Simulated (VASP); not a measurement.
Wanted: the native input for a VASP 6.6.1 run.

```yaml
Task: single point
Functional: LDA
Potentials_or_basis: VASP PAW PBE potentials, release 64 (Pm, Te)
Cutoff: 600 eV
k_mesh: 5 × 5 × 5
Occupations: gaussian, width 0.05 eV
Spin: collinear spin, ferromagnetic start
Starting_moments: "[4.0, 0.0] μB"
Fixed_moment: 4 μB
Dipole_correction: no
Further_INCAR_settings: ALGO = Normal; EDIFF = 1e-06; NBANDS = 22
```

The structure of PmTe lies in POSCAR:

```
PmTe
1.0
    3.7629149800      0.0000000000      0.0000000000
    0.0000000000      3.7629149800      0.0000000000
    0.0000000000      0.0000000000      3.7629149800
Pm Te
1 1
Direct
    0.0000000000      0.0000000000      0.0000000000
    0.5000000000      0.5000000000      0.5000000000
```

These files were run (other wordings do the same):

INCAR

```
SYSTEM = PmTe
PREC = Accurate
ENCUT = 600
EDIFF = 1E-6
ISMEAR = 0
SIGMA = 0.05
LREAL = .False.
LASPH = .True.
NELM = 200
ALGO = Normal
ISIF = 2
LWAVE = .False.
LCHARG = .False.
ISPIN = 2
MAGMOM = 4 0
LORBIT = 11
NUPDOWN = 4.0
LMAXMIX = 6
GGA = CA
NBANDS = 22
GGA_COMPAT = .False.
```

KPOINTS

```
Automatic mesh
0
Gamma
  5 5 5
  0 0 0
```

Potentials or basis: VASP PAW PBE potentials, release 64 (Pm, Te).

Launch:

```sh
$ cat potpaw_PBE.64/Pm/POTCAR potpaw_PBE.64/Te/POTCAR > POTCAR
$ mpirun -np 1 vasp_std > vasp.out
```

Results of the run:

The pressure is 1.0 GPa, the net moment is 4.00 μB per cell and the site moments are Pm +4.17; Te -0.09 μB. The valence electrons inside the program's atomic spheres are Pm 12.40; Te 3.50.

Caveat: the magnetic or orbital state may not be the lowest; the PAW data sets were made with another functional, which shifts forces and pressure a little; the total moment is fixed, so each spin has its own Fermi level and the state may be an excited one.

It took 41 s on 1 thread of Intel Xeon 8481C (shared host), peak memory 0.19 GiB.
